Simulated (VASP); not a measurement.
MgPd, 2 atoms in the cell. The structure is cubic, space group Pm-3m (No. 221). The conventional cell has a = 2.993 Å, b = 2.993 Å, c = 2.993 Å, α = 90.00°, β = 90.00°, γ = 90.00°. Within 3.4 Å of Mg (site symmetry m-3m) lie 8 Pd at 2.59 Å and 6 Mg at 2.99 Å. Pd (site symmetry m-3m) has 8 Mg at 2.59 Å and 6 Pd at 2.99 Å within 3.4 Å. 

```yaml
Program: VASP 6.6.1
Task: single point
Functional: r2SCAN
Potentials_or_basis: VASP PAW PBE potentials, release 64 (Mg, Pd)
Cutoff: 660 eV
k_mesh: 11 × 11 × 11
Occupations: fermi-dirac, width 0.05 eV
Spin: no spin polarisation
Dipole_correction: no
Further_INCAR_settings: ALGO = Normal; EDIFF = 1e-06; NBANDS = 13
```

Potentials or basis: VASP PAW PBE potentials, release 64 (Mg, Pd).

The run is started by

```bash
$ cat potpaw_PBE.64/Mg/POTCAR potpaw_PBE.64/Pd/POTCAR > POTCAR
$ cp INCAR.step1 INCAR
$ mpirun -np 1 vasp_std > vasp.out
$ cp INCAR.step2 INCAR
$ mpirun -np 1 vasp_std > vasp.out
```

Hardware: 1 thread of Intel Xeon 8481C (shared host).

Q: How long does it take, and how much memory?

A: Run time: 50 s on 1 thread of Intel Xeon 8481C, with other jobs on the host, peak memory 0.19 GiB. Counts: k points 56.
